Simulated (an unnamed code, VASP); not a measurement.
# HfSnTeS3 in VASP and in the unnamed code

Contents of INCAR:

```
ALGO     = Normal         # electronic algorithm
EDIFF    = 1E-6           # SCF threshold, eV
ENCUT    = 500            # plane-wave cutoff, eV
GGA      = PE             # functional
GGA_COMPAT= False        
ISIF     = 2              # what is computed and relaxed
ISMEAR   = 0              # smearing method
LASPH    = True           # aspherical terms in the spheres
LCHARG   = True           # write CHGCAR
LELF     = True           # ELF
LREAL    = False          # projectors in reciprocal space
LVHAR    = True         
LWAVE    = False          # write WAVECAR
NBANDS   = 60             # bands
NELM     = 120            # most SCF steps
PREC     = Accurate       # precision mode
SIGMA    = 0.2            # smearing width, eV
```

File KPOINTS:

```
k-points
0
Gamma
  4 4 2
```

POSCAR

```
HfSnTeS3
1.0
    0.0000000000      0.0000000000     -5.0576257323
    3.5385652106     -6.1289747308      0.0000000000
  -10.6156956320     -6.1289747307      0.0000000000
Hf Sn Te S
2 2 2 6
Direct
    0.5000000000      0.5000000000      0.8333333333
    0.5000000000      0.0000000000      0.3333333333
    1.0000000000      0.0000000000      1.0000000000
    0.0000000000      0.5000000000      0.5000000000
    0.5000000000      0.0000000000      1.0000000000
    0.5000000000      0.5000000000      0.5000000000
    1.0000000000      0.3056516713      0.8981161096
    0.0000000000      0.8056516713      0.3981161096
    1.0000000000      0.6943483287      0.8981161096
    0.0000000000      0.1943483287      0.3981161096
    0.0000000000      0.5000000000      0.7037677809
    1.0000000000      0.0000000000      0.2037677809
```

Input for the unnamed code:

```yaml
crystal:
  lattice:
    - [0.0, 0.0, -5.0576257323]
    - [3.5385652106, -6.1289747308, 0.0]
    - [-10.615695632, -6.1289747307, 0.0]
  atoms:
    - { symbol: Hf, position: [0.5, 0.5, 0.8333333333] }
    - { symbol: Hf, position: [0.5, 0.0, 0.3333333333] }
    - { symbol: Sn, position: [1.0, 0.0, 1.0] }
    - { symbol: Sn, position: [0.0, 0.5, 0.5] }
    - { symbol: Te, position: [0.5, 0.0, 1.0] }
    - { symbol: Te, position: [0.5, 0.5, 0.5] }
    - { symbol: S, position: [1.0, 0.3056516713, 0.8981161096] }
    - { symbol: S, position: [0.0, 0.8056516713, 0.3981161096] }
    - { symbol: S, position: [1.0, 0.6943483287, 0.8981161096] }
    - { symbol: S, position: [0.0, 0.1943483287, 0.3981161096] }
    - { symbol: S, position: [0.0, 0.5, 0.7037677809] }
    - { symbol: S, position: [1.0, 0.0, 0.2037677809] }
basis:
  ecutwfc: 420
kpoints:
  mp_grid: { grid: [4, 4, 2] }
hamiltonian:
  xc: pbe
scf:
  occupations: { method: gaussian, width: 0.2 }
  lower_state_search: "off"
output:
  forces: true
  stress: true
  eigenvalues: true
```

Alike in both runs: task single point; functional PBE; k mesh 4 × 4 × 2; occupations gaussian, width 0.2 eV; no spin polarisation.

```csv
,VASP,unnamed code
version,VASP 6.6.1,unnamed code
potentials or method,"VASP PAW PBE potentials, release 64 (Hf_pv, Sn_d, Te, S)","scalar-relativistic, plane waves, PAW"
plane-wave cutoff (eV),500,420
valence electrons in the cell,96,148
```

```tsv
	VASP	unnamed code	unnamed code less VASP
gap on the k mesh at the Fermi level (eV)	none	none	-
pressure (GPa)	-0.1	0.1	+0.12
traceless stress, the component that is largest in VASP (GPa)	0.06	0.14	+0.072
rms of the force components (eV/Å)	0.016	0.009	-0.0067
```

Atom by atom the forces differ by 0.007 eV/Å (rms over components). A gap of «none» marks a metal or a gap that the smearing closes. With one functional, cell and mesh, what is left measures potentials, basis and numerics. VASP's potentials hold 96 valence electrons a cell and the unnamed code's 148, so a difference there can come from the potentials and not from the codes.

Spin-orbit coupling is off throughout.

Cost of the runs:

- unnamed code: 51 s of wall time on 1 thread of an Intel Xeon at 2.7 GHz, started by `dft run input.yaml --threads 1 --pin off --max-ram 2560MiB --backend cpu --events-out ev --progress --plain --runs-dir out`.

Each run was timed once on a shared host, so it is rough. A run may also have computed things that aren't shown. The unnamed code was a development build.
